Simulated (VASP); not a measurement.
# ScSnHg (P1) in VASP: single point with PBE

Aim: the single point of ScSnHg with PBE.

Program: VASP 6.6.1. These are calculated values, not measurements. Logs are shortened: lines on timing, memory, paths and dates and some standing lists are left out, and cuts for length are marked.

## Step 1: The cell of the first run

The typed cell holds 9 atoms: a = 7.323 Å, b = 7.323 Å, c = 4.487 Å, α = 90.00°, β = 90.00°, γ = 60.00°.

## Step 2: Single point, PBE

Contents of INCAR:

```
SYSTEM = ScSnHg
ALGO = Normal
EDIFF = 1E-6
ENCUT = 400
GGA = PE
GGA_COMPAT = .False.
ISIF = 2
ISMEAR = 0
LASPH = .True.
LCHARG = .False.
LREAL = .False.
LWAVE = .False.
NBANDS = 66
NELM = 120
PREC = Accurate
SIGMA = 0.1
```

Contents of KPOINTS:

```
k-points
0
Gamma
  3 3 3
  0 0 0
```

Contents of POSCAR:

```
ScSnHg
1.0
    3.6615781900      6.3420394700      0.0000000000
   -3.6615790000      6.3420399300      0.0000000000
    0.0000000000      0.0000000000      4.4867530000
Sc Hg Sn
3 3 3
Direct
    0.5707180982      0.4337098670      0.5085584163
    0.4424519869      0.0013148822      0.4940031243
    0.0138673013      0.5727622449      0.4915271690
    0.2481397033      0.7529049423     -0.0011839297
    0.7486079015      0.0021909577      0.0046378751
   -0.0023475626      0.2475421713      0.0112807636
    0.6698446629      0.6722325555      0.0028757990
    0.3242747892      0.3323193343     -0.0019238857
    0.0067594178     -0.0036481155      0.5071928408
```

Potentials or basis: VASP PAW PBE potentials, release 64 (Sc_sv, Hg, Sn_d).

On the command line:

```console
$ cat potpaw_PBE.64/Sc_sv/POTCAR potpaw_PBE.64/Hg/POTCAR potpaw_PBE.64/Sn_d/POTCAR > POTCAR
$ mpirun -np 1 vasp_std > vasp.out
```

OUTCAR:

```text
SYSTEM = ScSnHg
   EDIFF = 1E-6
   ENCUT = 400
   GGA = PE
   ISIF = 2
   ISMEAR = 0
   LASPH = .True.
   LREAL = .False.
   NELM = 120
   PREC = Accurate

 ion  position               nearest neighbor table
   1  0.571  0.434  0.509-   7 3.12   8 3.16   7 3.16   9 3.20   4 3.22   8 3.22   4 3.28   6 3.51
                             6 3.53   5 3.54   5 3.56
   2  0.442  0.001  0.494-   7 3.07   8 3.08   8 3.11   7 3.13   5 3.14   5 3.21   9 3.21   6 3.56
                             4 3.59   4 3.61
   3  0.014  0.573  0.492-   8 3.03   8 3.07   9 3.08   7 3.14   7 3.21   6 3.26   6 3.38   4 3.44
                             4 3.48   5 3.51   5 3.59
   4  0.248  0.753  0.999-   9 2.83   7 2.84   8 2.84   9 2.89   6 3.14   5 3.17   1 3.22   1 3.28
                             3 3.44   3 3.48   2 3.59   2 3.61
   5  0.749  0.002  0.005-   7 2.75   8 2.83   9 2.91   9 2.93   6 3.14   2 3.14   4 3.17   2 3.21
                             3 3.51   1 3.54   1 3.56   3 3.59
   6  0.998  0.248  0.011-   8 2.76   7 2.82   9 2.87   9 2.89   5 3.14   4 3.14   3 3.26   3 3.38
                             1 3.51   1 3.53   2 3.56
   7  0.670  0.672  0.003-   5 2.75   6 2.82   4 2.84   2 3.07   1 3.12   2 3.13   3 3.14   1 3.16
                             3 3.21
   8  0.324  0.332  0.998-   6 2.76   5 2.83   4 2.84   3 3.03   3 3.07   2 3.08   2 3.11   1 3.16
                             1 3.22
   9  0.007  0.996  0.507-   4 2.83   6 2.87   4 2.89   6 2.89   5 2.91   5 2.93   3 3.08   1 3.20
                             2 3.21

  LATTYP: Found a hexagonal cell.
 ALAT       =     7.3231571912
 C/A-ratio  =     0.6126801437

  Lattice vectors:

 A1 = (   3.6615790000,  -6.3420399300,   0.0000000000)
 A2 = (   3.6615781900,   6.3420394700,   0.0000000000)
 A3 = (   0.0000000000,   0.0000000000,   4.4867530000)

Analysis of symmetry for initial positions (statically):
=====================================================================
 Subroutine PRICEL returns:
 Original cell was already a primitive cell.

 Routine SETGRP: Setting up the symmetry group for a
 hexagonal supercell.

 Subroutine GETGRP returns: Found  1 space group operations
 (whereof  1 operations were pure point group operations)
 out of a pool of 24 trial point group operations.

The static configuration has the point symmetry C_1 .

Analysis of symmetry for dynamics (positions and initial velocities):
=====================================================================
 Subroutine PRICEL returns:
 Original cell was already a primitive cell.

 Routine SETGRP: Setting up the symmetry group for a
 hexagonal supercell.

 Subroutine GETGRP returns: Found  1 space group operations
 (whereof  1 operations were pure point group operations)
 out of a pool of 24 trial point group operations.

The dynamic configuration has the point symmetry C_1 .

 Subroutine INISYM returns: Found  1 space group operations
 (whereof  1 operations are pure point group operations),
 and found     1 'primitive' translations

----------------------------------------------------------------------------------------

                                     Primitive cell

  volume of cell :     208.3817

  direct lattice vectors                    reciprocal lattice vectors
     3.661578190  6.342039470  0.000000000     0.136553130  0.078838998  0.000000000
    -3.661579000  6.342039930  0.000000000    -0.136553120  0.078838981  0.000000000
     0.000000000  0.000000000  4.486753000     0.000000000  0.000000000  0.222878326

  length of vectors
     7.323156388  7.323157191  4.486753000     0.157677979  0.157677961  0.222878326

  position of ions in fractional coordinates (direct lattice)
     0.570718098  0.433709867  0.508558416
     0.442451987  0.001314882  0.494003124
     0.013867301  0.572762245  0.491527169
     0.248139703  0.752904942  0.998816070
     0.748607902  0.002190958  0.004637875
     0.997652437  0.247542171  0.011280764
     0.669844663  0.672232556  0.002875799
     0.324274789  0.332319334  0.998076114
     0.006759418  0.996351885  0.507192841

  ion indices of the primitive-cell ions
   primitive index   ion index
                 1           1
                 2           2
                 3           3
                 4           4
                 5           5
                 6           6
                 7           7
                 8           8
                 9           9

----------------------------------------------------------------------------------------

 KPOINTS: k-points

Automatic generation of k-mesh.
 Grid dimensions read from file:
 generate k-points for:    3    3    3

 Generating k-lattice:

  Cartesian coordinates                     Fractional coordinates (reciprocal lattice)
     0.045517710  0.026279666  0.000000000     0.333333333  0.000000000  0.000000000
    -0.045517707  0.026279660  0.000000000    -0.000000000  0.333333333  0.000000000
     0.000000000  0.000000000  0.074292775     0.000000000  0.000000000  0.333333333

  Length of vectors
     0.052559326  0.052559320  0.074292775

  Shift w.r.t. Gamma in fractional coordinates (k-lattice)
     0.000000000  0.000000000  0.000000000

 Subroutine IBZKPT returns following result:
 ===========================================

 Found     14 irreducible k-points:

 Following reciprocal coordinates:
            Coordinates               Weight
  0.000000  0.000000  0.000000      1.000000
  0.333333  0.000000  0.000000      2.000000
  0.333333  0.333333  0.000000      2.000000
  0.000000  0.333333  0.000000      2.000000
 -0.333333  0.333333  0.000000      2.000000
  0.000000  0.000000  0.333333      2.000000
  0.333333  0.000000  0.333333      2.000000
  0.333333  0.333333  0.333333      2.000000
  0.000000  0.333333  0.333333      2.000000
 -0.333333 -0.000000  0.333333      2.000000
 -0.333333 -0.333333  0.333333      2.000000
  0.000000 -0.333333  0.333333      2.000000
 -0.333333  0.333333  0.333333      2.000000
  0.333333 -0.333333  0.333333      2.000000
   k-points           NKPTS =     14   k-points in BZ     NKDIM =     14   number of bands    NBANDS=     66
   number of dos      NEDOS =    301   number of ions     NIONS =      9
   total plane-waves  NPLWV =  69120
   dimension x,y,z NGX =    48 NGY =   48 NGZ =   30
   dimension x,y,z NGXF=    96 NGYF=   96 NGZF=   60
   ions per type =               3   3   3
   NGX,Y,Z   is equivalent  to a cutoff of  10.90, 10.90, 11.12 a.u.
   NGXF,Y,Z  is equivalent  to a cutoff of  21.79, 21.79, 22.23 a.u.
 SYSTEM =  ScSnHg
   PREC   = accura    normal or accurate (medium, high low for compatibility)
   ISTART =      0    job   : 0-new  1-cont  2-samecut
   ICHARG =      2    charge: 1-file 2-atom 10-const
   ISPIN  =      1    spin polarized calculation?
   LNONCOLLINEAR =      F non collinear calculations
   LSORBIT =      F    spin-orbit coupling
   LASPH  =      T    aspherical Exc in radial PAW
   ENCUT  =  400.0 eV  29.40 Ry    5.42 a.u.  11.94 11.94  7.32*2*pi/ulx,y,z
   NELM   =    120;   NELMIN=  2; NELMDL= -5     # of ELM steps
   EDIFF  = 0.1E-05   stopping-criterion for ELM
   LREAL  =      F    real-space projection
   EDIFFG = 0.1E-04   stopping-criterion for IOM
   NSW    =      0    number of steps for IOM
   IBRION =     -1    ionic relax: 0-MD 1-quasi-New 2-CG
   NFREE  =      0    steps in history (QN), initial steepest desc. (CG)
   ISIF   =      2    stress and relaxation
   ISYM   =      2    0-nonsym 1-usesym 2-fastsym
   POTIM  = 0.5000    time-step for ionic-motion
   TEBEG  =    0.0;   TEEND  =   0.0 temperature during run
   PSTRESS=    0.0 pullay stress
   NELECT =     111.0000    total number of electrons
   NUPDOWN=      -1.0000    fix difference up-down
   EMIN   =  10.00;   EMAX   =-10.00  energy-range for DOS
   EFERMI =   0.00;   METHOD = LEGACY
   ISMEAR =     0;   SIGMA  =   0.10  broadening in eV -4-tet -1-fermi 0-gaus
   EFERMI_NEDOS =   21; number of points for ismear=-14 and -15
   IALGO  =     38    algorithm
   IMIX   =      4    mixing-type and parameters
     AMIX     =   0.40;   BMIX     =  1.00
     AMIX_MAG =   1.60;   BMIX_MAG =  1.00
  volume/ion in A,a.u.               =      23.15       156.25
  Fermi-wavevector in a.u.,A,eV,Ry     =   1.327077  2.507811 23.961661  1.761132
  Thomas-Fermi vector in A             =   2.456416
   LORBIT       =      0    0 simple, 1 ext, 2 COOP (PROOUT), +10 PAW based schemes
   GGA     = PE    functional components
   LHFCALC =     F    Hartree Fock is set to
   AEXX    =    0.0000 exact exchange contribution
   IVDW    =     0    specifies the selected vdW correction
   LEPSILON=     F    determine dielectric tensor
   LRPA    =     F    only Hartree local field effects (RPA)
 non-spin polarized calculation
 Gauss-broadening in eV      SIGMA  =   0.10
  energy-cutoff  :      400.00
  volume of cell :      208.38
 maximum number of plane-waves:      3801
   NGX = 23   NGY = 23   NGZ = 15

 number of electron     111.0000002 magnetization

 Free energy of the ion-electron system (eV)
  ---------------------------------------------------
  ext. energy  EPLUGINS =         0.00000000
  ---------------------------------------------------
  free energy    TOTEN  =       -32.52008401 eV

  energy without entropy =      -32.46332493  energy(sigma->0) =      -32.49170447

 E-fermi :   6.3244     XC(G=0): -10.7009

 val. band max:        6.3230923471   @ k =   0.3333   0.0000   0.0000
 cond. band min:       6.3325818512   @ k =   0.0000   0.0000   0.0000
 fundamental gap:      0.0094895041
 Fermi energy:         6.3243863507

 k-point     1 :       0.0000    0.0000    0.0000
  band No.  band energies     occupation
      1     -44.1830      2.00000
      2     -44.1198      2.00000
      3     -44.0559      2.00000
      4     -22.8590      2.00000
      5     -22.8203      2.00000
      6     -22.8198      2.00000
[... 58 lines left out ...]
     65       8.1816      0.00000
     66       8.2491      0.00000

 k-point     2 :       0.3333    0.0000    0.0000
  band No.  band energies     occupation
      1     -44.1831      2.00000
      2     -44.1199      2.00000
      3     -44.0560      2.00000
      4     -22.8588      2.00000
      5     -22.8202      2.00000
      6     -22.8194      2.00000
[... 886 lines left out ...]
     65       7.8696      0.00000
     66       8.2189      0.00000

------------------------ aborting loop because EDIFF is reached ----------------------------------------

  FORCE on cell =-STRESS in cart. coord.  units (eV):
  Direction    XX          YY          ZZ          XY          YZ          ZX
  --------------------------------------------------------------------------------------
  -------------------------------------------------------------------------------------
  Total        4.4834052      5.2458790      2.3653087     -0.2999661     -0.1399487     -0.0485128
  in kB       34.4714144     40.3338220     18.1860734     -2.3063401     -1.0760192     -0.3729988
  external PRESSURE =      30.9971033 kB  Pullay stress =       0.0000000 kB

 VOLUME and BASIS-vectors are now :
 -----------------------------------------------------------------------------
  energy-cutoff  :      400.00
  volume of cell :      208.38
      direct lattice vectors                 reciprocal lattice vectors
     3.661578190  6.342039470  0.000000000     0.136553130  0.078838998  0.000000000
    -3.661579000  6.342039930  0.000000000    -0.136553120  0.078838981  0.000000000
     0.000000000  0.000000000  4.486753000     0.000000000  0.000000000  0.222878326

 POSITION                                       TOTAL-FORCE (eV/Angst)
 -----------------------------------------------------------------------------------
      0.50167      6.37012      2.28178         0.229099      0.045428     -0.138219
      1.61526      2.81439      2.21647        -0.149169     -0.281799      0.138292
     -2.04644      3.72043      2.20536        -0.204677      0.005456      0.174077
     -1.84824      6.34866      4.48144         0.686710     -0.004728      0.139687
      2.73306      4.76160      0.02081        -0.305343      0.110158     -0.007524
      2.74659      7.89707      0.05061        -0.442780      0.111655     -0.052413
     -0.00874      8.51151      0.01290         0.192740     -0.385243     -0.105544
     -0.02946      4.16415      4.47812         0.177966      0.465705     -0.069125
     -3.62347      6.36177      2.27565        -0.184546     -0.066632     -0.079231
 -----------------------------------------------------------------------------------
    total drift:                               -0.000484      0.000109      0.000098

  FREE ENERGIE OF THE ION-ELECTRON SYSTEM (eV)
  ---------------------------------------------------
  free  energy   TOTEN  =       -32.5200840094 eV

  energy  without entropy=      -32.4633249262  energy(sigma->0) =      -32.49170447
```

Wall time 2.7 min (1 thread of Intel Xeon 8481C, shared host); peak memory 0.31 GiB.

Results:

```yaml
Free_energy: -32.5201 eV
Pressure: 3.1 GPa
Largest_force: 0.701 eV/Å
Band_gap_on_the_k_mesh: zero (an odd number of electrons rules out a gap without spin polarisation)
```

Forces in eV/Å, atoms in the order of the input:
```
Sc   0.229  0.045 -0.138
Sc  -0.149 -0.282  0.138
Sc  -0.205  0.005  0.174
Hg   0.687 -0.005  0.140
Hg  -0.305  0.110 -0.008
Hg  -0.443  0.112 -0.052
Sn   0.193 -0.385 -0.106
Sn   0.178  0.466 -0.069
Sn  -0.185 -0.067 -0.079
```

Caveat: the k points lie up to 0.47 Å⁻¹ apart, too coarse for converged energies and pressures of a metal; spin-orbit coupling is left out, which moves the levels of the heavy elements.
